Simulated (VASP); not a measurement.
# AlCo (rocksalt type) (Fm-3m) in VASP: single point with LDA

Aim: the single point of AlCo (rocksalt type) with LDA.

All numbers are computed with VASP 6.6.1; they aren't measurements. Logs are shortened: lines on timing, memory, paths and dates and some standing lists are left out, and cuts for length are marked.

## Step 1: The cell of the first run

It takes space group Fm-3m (No. 225, cubic). Conventional cell: a = 3.835 Å, b = 3.835 Å, c = 3.835 Å, α = 90.00°, β = 90.00°, γ = 90.00°. Co (site symmetry m-3m) has 6 Al at 1.92 Å within 2.5 Å. Al (site symmetry m-3m) has 6 Co at 1.92 Å within 2.5 Å.

## Step 2: Single point, LDA (7.05 Å³/atom)

Contents of POSCAR:

```
AlCo
1.0
    0.0000000000      1.9174779509      1.9174779509
    1.9174779509      0.0000000000      1.9174779509
    1.9174779509      1.9174779509      0.0000000000
Co Al
1 1
Direct
    0.0000000000      0.0000000000      0.0000000000
    0.5000000000      0.5000000000      0.5000000000
```

Contents of INCAR.step1:

```
SYSTEM = AlCo
ALGO = Normal ; EDIFF = 1E-7
ENCUT = 520 ; GGA = CA
ISIF = 2 ; ISMEAR = -1
LASPH = .TRUE. ; LCHARG = .TRUE.
LMAXMIX = 4 ; LREAL = .FALSE.
LWAVE = .FALSE. ; NBANDS = 13
NELM = 60 ; PREC = Accurate
SIGMA = 0.08
```

Contents of KPOINTS.step1:

```
k-points
0
G
  15 15 15
  0 0 0
```

Contents of INCAR.step2:

```
SYSTEM = AlCo
ALGO = Normal ; EDIFF = 1E-7
ENCUT = 520 ; GGA = CA
ICHARG = 11 ; ISIF = 2
ISMEAR = -5 ; LASPH = .TRUE.
LCHARG = .FALSE. ; LMAXMIX = 4
LORBIT = 11 ; LREAL = .FALSE.
LWAVE = .FALSE. ; NEDOS = 1001
NELM = 60 ; PREC = Accurate
SIGMA = 0.08
```

Contents of KPOINTS.step2:

```
k-points
0
G
  23 23 23
  0 0 0
```

Potentials or basis: VASP PAW LDA potentials, release 64 (Co, Al).

Started as:

```bash
> cat potpaw_LDA.64/Co/POTCAR potpaw_LDA.64/Al/POTCAR > POTCAR
> cp INCAR.step1 INCAR
> cp KPOINTS.step1 KPOINTS
> mpirun -np 1 vasp_std > vasp.out
> cp INCAR.step2 INCAR
> cp KPOINTS.step2 KPOINTS
> mpirun -np 1 vasp_std > vasp.out
```

OUTCAR:

```text
SYSTEM = AlCo
   EDIFF = 1E-7
   ENCUT = 520
   GGA = CA
   ICHARG = 11
   ISIF = 2
   ISMEAR = -5
   LASPH = .TRUE.
   LORBIT = 11
   LREAL = .FALSE.
   NELM = 60
   PREC = Accurate

 ion  position               nearest neighbor table
   1  0.000  0.000  0.000-   2 1.92   2 1.92   2 1.92   2 1.92   2 1.92   2 1.92
   2  0.500  0.500  0.500-   1 1.92   1 1.92   1 1.92   1 1.92   1 1.92   1 1.92

  LATTYP: Found a face centered cubic cell.
 ALAT       =     3.8349559018

  Lattice vectors:

 A1 = (   0.0000000000,   1.9174779509,   1.9174779509)
 A2 = (   1.9174779509,   0.0000000000,   1.9174779509)
 A3 = (   1.9174779509,   1.9174779509,   0.0000000000)

Analysis of symmetry for initial positions (statically):
=====================================================================
 Subroutine PRICEL returns:
 Original cell was already a primitive cell.

 Routine SETGRP: Setting up the symmetry group for a
 face centered cubic supercell.

 Subroutine GETGRP returns: Found 48 space group operations
 (whereof 48 operations were pure point group operations)
 out of a pool of 48 trial point group operations.

The static configuration has the point symmetry O_h .

Analysis of symmetry for dynamics (positions and initial velocities):
=====================================================================
 Subroutine PRICEL returns:
 Original cell was already a primitive cell.

 Routine SETGRP: Setting up the symmetry group for a
 face centered cubic supercell.

 Subroutine GETGRP returns: Found 48 space group operations
 (whereof 48 operations were pure point group operations)
 out of a pool of 48 trial point group operations.

The dynamic configuration has the point symmetry O_h .

 Subroutine INISYM returns: Found 48 space group operations
 (whereof 48 operations are pure point group operations),
 and found     1 'primitive' translations

----------------------------------------------------------------------------------------

                                     Primitive cell

  volume of cell :      14.1001

  direct lattice vectors                    reciprocal lattice vectors
     0.000000000  1.917477951  1.917477951    -0.260759191  0.260759191  0.260759191
     1.917477951  0.000000000  1.917477951     0.260759191 -0.260759191  0.260759191
     1.917477951  1.917477951  0.000000000     0.260759191  0.260759191 -0.260759191

  length of vectors
     2.711723324  2.711723324  2.711723324     0.451648168  0.451648168  0.451648168

  position of ions in fractional coordinates (direct lattice)
     0.000000000  0.000000000  0.000000000
[... 96 lines left out ...]
   EFERMI_NEDOS =   21; number of points for ismear=-14 and -15
   IALGO  =     38    algorithm
   IMIX   =      4    mixing-type and parameters
     AMIX     =   0.40;   BMIX     =  1.00
     AMIX_MAG =   1.60;   BMIX_MAG =  1.00
  volume/ion in A,a.u.               =       7.05        47.58
  Fermi-wavevector in a.u.,A,eV,Ry     =   1.551416  2.931751 32.747739  2.406891
  Thomas-Fermi vector in A             =   2.655938
   LORBIT       =     11    0 simple, 1 ext, 2 COOP (PROOUT), +10 PAW based schemes
   GGA     = CA    functional components
   LHFCALC =     F    Hartree Fock is set to
   AEXX    =    0.0000 exact exchange contribution
   IVDW    =     0    specifies the selected vdW correction
   LEPSILON=     F    determine dielectric tensor
   LRPA    =     F    only Hartree local field effects (RPA)
 non-spin polarized calculation
 Fermi weights with tetrahedron method with Bloechl corrections
  energy-cutoff  :      520.00
  volume of cell :       14.10
 maximum number of plane-waves:       388

 number of electron      11.9999993 magnetization

 Free energy of the ion-electron system (eV)
  ---------------------------------------------------
  ext. energy  EPLUGINS =         0.00000000
  ---------------------------------------------------
  free energy    TOTEN  =        -5.69176673 eV

  energy without entropy =       -5.69176673  energy(sigma->0) =       -5.69176673

 E-fermi :  19.4691     XC(G=0): -15.0568

 val. band max:       19.5134663156   @ k =  -0.3043   0.4348   0.1739
 cond. band min:      19.3925549679   @ k =  -0.3478   0.3478   0.1304
 fundamental gap:     -0.1209113477
 Fermi energy:        19.4691202524

 k-point     1 :       0.0000    0.0000    0.0000
  band No.  band energies     occupation
      1       4.3399      2.00000
      2      14.6439      2.00000
      3      14.6439      2.00000
      4      14.6439      2.00000
      5      15.3904      2.00000
      6      15.3904      2.00000
      7      31.8702      0.00000
      8      32.6139      0.00000
      9      32.6139      0.00000
     10      32.6139      0.00000
[... 287 lines left out ...]
 k-point    24 :      -0.4783    0.0435    0.0000
  band No.  band energies     occupation
      1       9.7425      2.00000
      2      11.9014      2.00000
      3      14.4387      2.00000
      4      14.5058      2.00000
      5      17.3698      2.00000
      6      17.4322      2.00000
      7      19.9559      0.00000
      8      28.3859      0.00000
      9      28.6324      0.00000
     10      31.7919      0.00000

 [... further k-points ...]

------------------------ aborting loop because EDIFF is reached ----------------------------------------

  FORCE on cell =-STRESS in cart. coord.  units (eV):
  Direction    XX          YY          ZZ          XY          YZ          ZX
  --------------------------------------------------------------------------------------
  -------------------------------------------------------------------------------------
  Total       25.4711735     25.4711735     25.4711735     -0.0000000     -0.0000000     -0.0000000
  in kB     2894.2657492   2894.2657492   2894.2657492     -0.0000000     -0.0000000     -0.0000000
  external PRESSURE =    2894.2657492 kB  Pullay stress =       0.0000000 kB

 VOLUME and BASIS-vectors are now :
 -----------------------------------------------------------------------------
  energy-cutoff  :      520.00
  volume of cell :       14.10
      direct lattice vectors                 reciprocal lattice vectors
     0.000000000  1.917477951  1.917477951    -0.260759191  0.260759191  0.260759191
     1.917477951  0.000000000  1.917477951     0.260759191 -0.260759191  0.260759191
     1.917477951  1.917477951  0.000000000     0.260759191  0.260759191 -0.260759191

 POSITION                                       TOTAL-FORCE (eV/Angst)
 -----------------------------------------------------------------------------------
      0.00000      0.00000      0.00000        -0.000000     -0.000000     -0.000000
      1.91748      1.91748      1.91748         0.000000      0.000000      0.000000
 -----------------------------------------------------------------------------------
    total drift:                                0.000000     -0.000000     -0.000000

  FREE ENERGIE OF THE ION-ELECTRON SYSTEM (eV)
  ---------------------------------------------------
  free  energy   TOTEN  =        -5.6917667338 eV

  energy  without entropy=       -5.6917667338  energy(sigma->0) =       -5.69176673

 total charge

# of ion       s       p       d       tot
------------------------------------------
    1        0.634   0.870   8.560  10.063
    2        0.616   0.764   0.000   1.381
--------------------------------------------------
tot          1.250   1.634   8.560  11.444
```

OUTCAR.step1:

```text
SYSTEM = AlCo
   EDIFF = 1E-7
   ENCUT = 520
   GGA = CA
   ISIF = 2
   ISMEAR = -1
   LASPH = .TRUE.
[... 604 lines left out ...]
      0.00000      0.00000      0.00000         0.000000      0.000000      0.000000
      1.91748      1.91748      1.91748        -0.000000     -0.000000      0.000000
 -----------------------------------------------------------------------------------
    total drift:                                0.000000     -0.000000     -0.000000

  FREE ENERGIE OF THE ION-ELECTRON SYSTEM (eV)
  ---------------------------------------------------
  free  energy   TOTEN  =        -5.6954519861 eV

  energy  without entropy=       -5.6863515382  energy(sigma->0) =       -5.69090176
```

OSZICAR.step1:

```text
N       E                     dE             d eps       ncg     rms          rms(c)
DAV:   1     0.512477876370E+02    0.51248E+02   -0.54805E+03  3240   0.113E+03
DAV:   2    -0.420181257110E+01   -0.55450E+02   -0.51135E+02  3435   0.202E+02
DAV:   3    -0.610590048025E+01   -0.19041E+01   -0.18961E+01  3720   0.418E+01
DAV:   4    -0.613093024418E+01   -0.25030E-01   -0.25023E-01  3660   0.439E+00
DAV:   5    -0.613167566134E+01   -0.74542E-03   -0.74540E-03  3791   0.769E-01    0.161E+01
DAV:   6    -0.585934042805E+01    0.27234E+00   -0.89779E-01  3793   0.147E+01    0.699E+00
DAV:   7    -0.576498669308E+01    0.94354E-01   -0.63334E-01  3765   0.144E+01    0.639E+00
DAV:   8    -0.569535842442E+01    0.69628E-01   -0.17977E-01  4051   0.597E+00    0.555E-01
DAV:   9    -0.569550039054E+01   -0.14197E-03   -0.25630E-03  3455   0.462E-01    0.208E-01
DAV:  10    -0.569546506961E+01    0.35321E-04   -0.16443E-04  4365   0.190E-01    0.542E-02
DAV:  11    -0.569545194382E+01    0.13126E-04   -0.21326E-05  4158   0.431E-02    0.431E-02
DAV:  12    -0.569545198612E+01   -0.42304E-07   -0.28882E-07  3674   0.588E-03
   1 F= -.56954520E+01 E0= -.56909018E+01  d E =-.910045E-02
```

It took 70 s on 1 thread of Intel Xeon 8259CL, shared host; peak memory 0.18 GiB.

Results:

| Item | Value |
| --- | --- |
| Valence electrons inside the program's atomic spheres | Co 10.06; Al 1.38 |

Caveat: the run has no spin polarisation; tetrahedron occupations give inexact forces and stress in metals.
